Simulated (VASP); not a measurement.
## Cu3N: single point with PBE

The system is Cu3N.

```
CELL_PARAMETERS angstrom
3.78937 0.00000 0.00000
0.00000 3.78937 0.00000
0.00000 0.00000 3.78937
ATOMIC_POSITIONS crystal
Cu 0.50000 0.00000 0.00000
Cu 0.00000 0.50000 0.00000
Cu 0.00000 0.00000 0.50000
N 0.00000 0.00000 0.00000
```

```json
{
 "Program": "VASP 6.6.1",
 "Task": "single point",
 "Functional": "PBE",
 "Potentials or basis": "VASP PAW PBE potentials, release 64 (Cu_sv_GW, N)",
 "Cutoff": "820 eV",
 "k mesh": "6 × 6 × 6",
 "Occupations": "fermi-dirac, width 0.02 eV",
 "Spin": "no spin polarisation",
 "Dipole correction": "no",
 "Further INCAR settings": "ALGO = Normal; EDIFF = 1e-06; NBANDS = 39"
}
```

```
Pressure               : 3.0 GPa
Band gap on the k mesh : 0.11 eV (least direct gap 0.65 eV)
```

Levels at points of the mesh, in eV from the valence-band top:
```
           k point  band 27  band 28  band 29  band 30  band 31  band 32  band 33  band 34  band 35  band 36
(0.00, 0.00, 0.00)    -2.40    -1.86    -1.86    -1.86    -1.81     1.06     5.32     5.32     6.58     6.58
(0.50, 0.00, 0.00)    -2.39    -2.22    -1.85    -1.45    -1.45     1.60     3.34     6.82     7.21     7.21
(0.50, 0.50, 0.00)    -2.46    -2.18    -1.09    -1.09    -0.71     0.11     3.58     4.85     4.85     8.21
(0.50, 0.50, 0.50)    -1.90    -1.90     0.00     0.00     0.00     0.70     0.70     0.70     6.13     8.10
```

Run time: 2.1 min on 1 thread of AMD EPYC 7R13 Processor (Zen 3), on a shared host, peak memory 0.22 GiB.

Caveat: the cell stands under pressure; semilocal functionals underestimate gaps, and a narrow one can read as zero. A k mesh can miss the band edges.
